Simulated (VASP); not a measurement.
# As in VASP: single point with LDA

Aim: the single point of As with LDA.

Program: VASP 6.6.1. These are calculated values, not measurements. Logs are shortened: lines on timing, memory, paths and dates and some standing lists are left out, and cuts for length are marked.

## 1. The cell of the first run

The cell holds a sheet with vacuum, 2 atoms: a = 3.513 Å, b = 3.513 Å, c = 26.600 Å, α = 90.00°, β = 90.00°, γ = 120.00°.

## 2. Single point, LDA

Contents of INCAR:

```
SYSTEM = As
PREC = Accurate ; ENCUT = 400
EDIFF = 1E-6 ; ISMEAR = 0
SIGMA = 0.03 ; LREAL = .FALSE.
LASPH = .TRUE. ; NELM = 120
ALGO = Normal ; ISIF = 2
LWAVE = .FALSE. ; LCHARG = .FALSE.
LDIPOL = .TRUE. ; IDIPOL = 3
DIPOL = 0.5 0.5 0.289 ; NBANDS = 12
GGA_COMPAT = .FALSE. ; NELMDL = -8
```

Contents of KPOINTS:

```
regular mesh
0
G
  12 12 1
  0 0 0
```

Contents of POSCAR:

```
As
1.0
    3.5128969880      0.0000000000      0.0000000000
   -1.7564484940      3.0422580325      0.0000000000
    0.0000000000      0.0000000000     26.6000000028
As
2
Direct
    0.3333333333      0.6666666667      0.2634995747
    0.6666666667      0.3333333333      0.3154477937
```

Potentials or basis: VASP PAW LDA potentials, release 64 (As).

On the command line:

```sh
> cat potpaw_LDA.64/As/POTCAR > POTCAR
> mpirun -np 1 vasp_std > vasp.out
```

OUTCAR:

```text
SYSTEM = As
   PREC = Accurate
   ENCUT = 400
   EDIFF = 1E-6
   ISMEAR = 0
   LREAL = .FALSE.
   LASPH = .TRUE.
   NELM = 120
   ISIF = 2
   NELMDL = -8

 ion  position               nearest neighbor table
   1  0.333  0.667  0.263-   2 2.45   2 2.45   2 2.45
   2  0.667  0.333  0.315-   1 2.45   1 2.45   1 2.45

  LATTYP: Found a hexagonal cell.
 ALAT       =     3.5128969880
 C/A-ratio  =     7.5720979276

  Lattice vectors:

 A1 = (   3.5128969880,   0.0000000000,   0.0000000000)
 A2 = (  -1.7564484940,   3.0422580325,   0.0000000000)
 A3 = (   0.0000000000,   0.0000000000,  26.6000000028)

Analysis of symmetry for initial positions (statically):
=====================================================================
 Subroutine PRICEL returns:
 Original cell was already a primitive cell.

 Routine SETGRP: Setting up the symmetry group for a
 hexagonal supercell.

 Subroutine GETGRP returns: Found 12 space group operations
 (whereof  6 operations were pure point group operations)
 out of a pool of 24 trial point group operations.

The static configuration has the point symmetry C_3v.
 The point group associated with its full space group is D_3d.

Analysis of symmetry for dynamics (positions and initial velocities):
=====================================================================
 Subroutine PRICEL returns:
 Original cell was already a primitive cell.

 Routine SETGRP: Setting up the symmetry group for a
 hexagonal supercell.

 Subroutine GETGRP returns: Found 12 space group operations
 (whereof  6 operations were pure point group operations)
 out of a pool of 24 trial point group operations.

The dynamic configuration has the point symmetry C_3v.
 The point group associated with its full space group is D_3d.

 Subroutine INISYM returns: Found 12 space group operations
 (whereof  6 operations are pure point group operations),
 and found     1 'primitive' translations

----------------------------------------------------------------------------------------

                                     Primitive cell

  volume of cell :     284.2779

  direct lattice vectors                    reciprocal lattice vectors
     3.512896988  0.000000000  0.000000000     0.284665336  0.164351608  0.000000000
    -1.756448494  3.042258032  0.000000000     0.000000000  0.328703216  0.000000000
     0.000000000  0.000000000 26.600000003     0.000000000  0.000000000  0.037593985

  length of vectors
     3.512896988  3.512896988 26.600000003     0.328703216  0.328703216  0.037593985

  position of ions in fractional coordinates (direct lattice)
     0.333333333  0.666666667  0.263499575
     0.666666667  0.333333333  0.315447794

  ion indices of the primitive-cell ions
   primitive index   ion index
                 1           1
                 2           2

----------------------------------------------------------------------------------------

 KPOINTS: regular mesh

Automatic generation of k-mesh.
 Grid dimensions read from file:
 generate k-points for:   12   12    1

 Generating k-lattice:

  Cartesian coordinates                     Fractional coordinates (reciprocal lattice)
     0.023722111  0.013695967  0.000000000     0.083333333  0.000000000  0.000000000
     0.000000000  0.027391935  0.000000000     0.000000000  0.083333333  0.000000000
     0.000000000  0.000000000  0.037593985     0.000000000  0.000000000  1.000000000

  Length of vectors
     0.027391935  0.027391935  0.037593985

  Shift w.r.t. Gamma in fractional coordinates (k-lattice)
     0.000000000  0.000000000  0.000000000

 Subroutine IBZKPT returns following result:
 ===========================================

 Found     19 irreducible k-points:

 Following reciprocal coordinates:
            Coordinates               Weight
  0.000000  0.000000  0.000000      1.000000
  0.083333  0.000000  0.000000      6.000000
  0.166667 -0.000000  0.000000      6.000000
  0.250000 -0.000000  0.000000      6.000000
  0.333333 -0.000000  0.000000      6.000000
  0.416667  0.000000  0.000000      6.000000
[... 11 lines left out ...]
  0.333333  0.250000  0.000000     12.000000
  0.333333  0.333333  0.000000      2.000000
   k-points           NKPTS =     19   k-points in BZ     NKDIM =     19   number of bands    NBANDS=     12
   number of dos      NEDOS =    301   number of ions     NIONS =      2
   total plane-waves  NPLWV = 103680
   dimension x,y,z NGX =    24 NGY =   24 NGZ =  180
   dimension x,y,z NGXF=    48 NGYF=   48 NGZF=  360
   ions per type =               2
   NGX,Y,Z   is equivalent  to a cutoff of  11.36, 11.36, 11.25 a.u.
   NGXF,Y,Z  is equivalent  to a cutoff of  22.72, 22.72, 22.50 a.u.
 SYSTEM =  As
   PREC   = accura    normal or accurate (medium, high low for compatibility)
   ISTART =      0    job   : 0-new  1-cont  2-samecut
   ICHARG =      2    charge: 1-file 2-atom 10-const
   ISPIN  =      1    spin polarized calculation?
   LNONCOLLINEAR =      F non collinear calculations
   LSORBIT =      F    spin-orbit coupling
   LASPH  =      T    aspherical Exc in radial PAW
   ENCUT  =  400.0 eV  29.40 Ry    5.42 a.u.   5.73  5.73 43.38*2*pi/ulx,y,z
   NELM   =    120;   NELMIN=  2; NELMDL= -8     # of ELM steps
   EDIFF  = 0.1E-05   stopping-criterion for ELM
   LREAL  =      F    real-space projection
   EDIFFG = 0.1E-04   stopping-criterion for IOM
   NSW    =      0    number of steps for IOM
   IBRION =     -1    ionic relax: 0-MD 1-quasi-New 2-CG
   NFREE  =      0    steps in history (QN), initial steepest desc. (CG)
   ISIF   =      2    stress and relaxation
   ISYM   =      2    0-nonsym 1-usesym 2-fastsym
   POTIM  = 0.5000    time-step for ionic-motion
   TEBEG  =    0.0;   TEEND  =   0.0 temperature during run
   PSTRESS=    0.0 pullay stress
   NELECT =      10.0000    total number of electrons
   NUPDOWN=      -1.0000    fix difference up-down
   EMIN   =  10.00;   EMAX   =-10.00  energy-range for DOS
   EFERMI =   0.00;   METHOD = LEGACY
   ISMEAR =     0;   SIGMA  =   0.03  broadening in eV -4-tet -1-fermi 0-gaus
   EFERMI_NEDOS =   21; number of points for ismear=-14 and -15
   IALGO  =     38    algorithm
   IMIX   =      4    mixing-type and parameters
     AMIX     =   0.40;   BMIX     =  1.00
     AMIX_MAG =   1.60;   BMIX_MAG =  1.00
  volume/ion in A,a.u.               =     142.14       959.20
  Fermi-wavevector in a.u.,A,eV,Ry     =   0.536406  1.013661  3.914826  0.287732
  Thomas-Fermi vector in A             =   1.561711
   LORBIT       =      0    0 simple, 1 ext, 2 COOP (PROOUT), +10 PAW based schemes
   GGA     = CA    functional components
   LHFCALC =     F    Hartree Fock is set to
   AEXX    =    0.0000 exact exchange contribution
   IVDW    =     0    specifies the selected vdW correction
   LEPSILON=     F    determine dielectric tensor
   LRPA    =     F    only Hartree local field effects (RPA)
 non-spin polarized calculation
 Gauss-broadening in eV      SIGMA  =   0.03
  energy-cutoff  :      400.00
  volume of cell :      284.28
 maximum number of plane-waves:      5188
 NGX is ok and might be reduce to    24

 dipolmoment           0.000000      0.000000     -0.000005 electrons x Angstroem

 number of electron      10.0000003 magnetization

 dipolmoment           0.000000      0.000000      0.000001 electrons x Angstroem

 Free energy of the ion-electron system (eV)
  ---------------------------------------------------
  ext. energy  EPLUGINS =         0.00000000
  ---------------------------------------------------
  free energy    TOTEN  =       -10.46054637 eV

  energy without entropy =      -10.46054637  energy(sigma->0) =      -10.46054637

 E-fermi :  -3.7949     XC(G=0):  -2.0591

 val. band max:       -3.9720696955   @ k =   0.0000   0.0000   0.0000
 cond. band min:      -2.5406801177   @ k =   0.3333  -0.0000   0.0000
 fundamental gap:      1.4313895778
 Fermi energy:        -3.7948969263

 k-point     1 :       0.0000    0.0000    0.0000
  band No.  band energies     occupation
      1     -18.0607      2.00000
      2     -11.3747      2.00000
      3      -4.8030      2.00000
      4      -3.9721      2.00000
      5      -3.9721      2.00000
      6      -1.8575      0.00000
      7      -0.3822      0.00000
      8      -0.3822      0.00000
      9       0.9058      0.00000
     10       1.2583      0.00000
     11       1.6751      0.00000
     12       1.9472      0.00000

 k-point     2 :       0.0833    0.0000    0.0000
  band No.  band energies     occupation
      1     -17.9614      2.00000
      2     -11.3454      2.00000
      3      -4.9475      2.00000
      4      -4.7450      2.00000
      5      -4.2029      2.00000
      6      -1.2534      0.00000
      7      -0.4723      0.00000
      8      -0.1474      0.00000
      9       1.0577      0.00000
     10       1.3710      0.00000
     11       1.7865      0.00000
     12       2.0632      0.00000

 k-point     3 :       0.1667   -0.0000    0.0000
  band No.  band energies     occupation
      1     -17.6661      2.00000
      2     -11.3070      2.00000
      3      -6.4117      2.00000
      4      -4.7080      2.00000
      5      -4.6056      2.00000
      6      -1.7289      0.00000
      7       0.2787      0.00000
      8       0.3018      0.00000
      9       1.4128      0.00000
     10       1.7296      0.00000
     11       2.1188      0.00000
     12       2.3996      0.00000
[... 211 lines left out ...]
 k-point    18 :       0.3333    0.2500    0.0000
  band No.  band energies     occupation
      1     -14.8856      2.00000
      2     -13.5639      2.00000
      3      -8.5345      2.00000
      4      -6.6803      2.00000
      5      -5.6863      2.00000
      6      -1.9647      0.00000
      7       0.0573      0.00000
      8       0.7745      0.00000
      9       3.7737      0.00000
     10       4.3431      0.00000
     11       4.7596      0.00000
     12       5.3240      0.00000

 k-point    19 :       0.3333    0.3333    0.0000
  band No.  band energies     occupation
      1     -14.2036      2.00000
      2     -14.2036      2.00000
      3      -8.7978      2.00000
      4      -6.1533      2.00000
      5      -6.1533      2.00000
      6      -2.2458      0.00000
      7       0.5995      0.00000
      8       0.5995      0.00000
      9       4.0022      0.00000
     10       5.1117      0.00000
     11       5.1117      0.00000
     12       5.8836      0.00000

------------------------ aborting loop because EDIFF is reached ----------------------------------------

 vacuum level on the upper side and lower side of the slab       (xc-potential included)        -0.007        -0.007

  FORCE on cell =-STRESS in cart. coord.  units (eV):
  Direction    XX          YY          ZZ          XY          YZ          ZX
  --------------------------------------------------------------------------------------
  -------------------------------------------------------------------------------------
  Total        0.1231578      0.1231578      0.1736881      0.0000000      0.0000000      0.0000000
  in kB        0.6941120      0.6941120      0.9788981      0.0000000      0.0000000      0.0000000
  external PRESSURE =       0.7890407 kB  Pullay stress =       0.0000000 kB

 VOLUME and BASIS-vectors are now :
 -----------------------------------------------------------------------------
  energy-cutoff  :      400.00
  volume of cell :      284.28
      direct lattice vectors                 reciprocal lattice vectors
     3.512896988  0.000000000  0.000000000     0.284665336  0.164351608  0.000000000
    -1.756448494  3.042258032  0.000000000     0.000000000  0.328703216  0.000000000
     0.000000000  0.000000000 26.600000003     0.000000000  0.000000000  0.037593985

 POSITION                                       TOTAL-FORCE (eV/Angst)
 -----------------------------------------------------------------------------------
     -0.00000      2.02817      7.00909        -0.000000      0.000000     -0.130996
      1.75645      1.01409      8.39091         0.000000     -0.000000      0.130996
 -----------------------------------------------------------------------------------
    total drift:                               -0.000000     -0.000000      0.000015

  FREE ENERGIE OF THE ION-ELECTRON SYSTEM (eV)
  ---------------------------------------------------
  free  energy   TOTEN  =       -10.4605463689 eV

  energy  without entropy=      -10.4605463689  energy(sigma->0) =      -10.46054637

 vacuum level on the upper side and lower side of the slab         1.517         1.517
```

It took 32 s on 1 thread of Intel Xeon 8481C, shared host; peak memory 0.24 GiB.

Results:

| Property | Result |
| --- | --- |
| Free energy | -10.4605 eV |
| Largest force | 0.131 eV/Å |
| Band gap on the k mesh | 1.43 eV (least direct gap 2.11 eV) |

Forces on the atoms (eV/Å):
```
As   0.000  0.000 -0.131
As   0.000  0.000  0.131
```
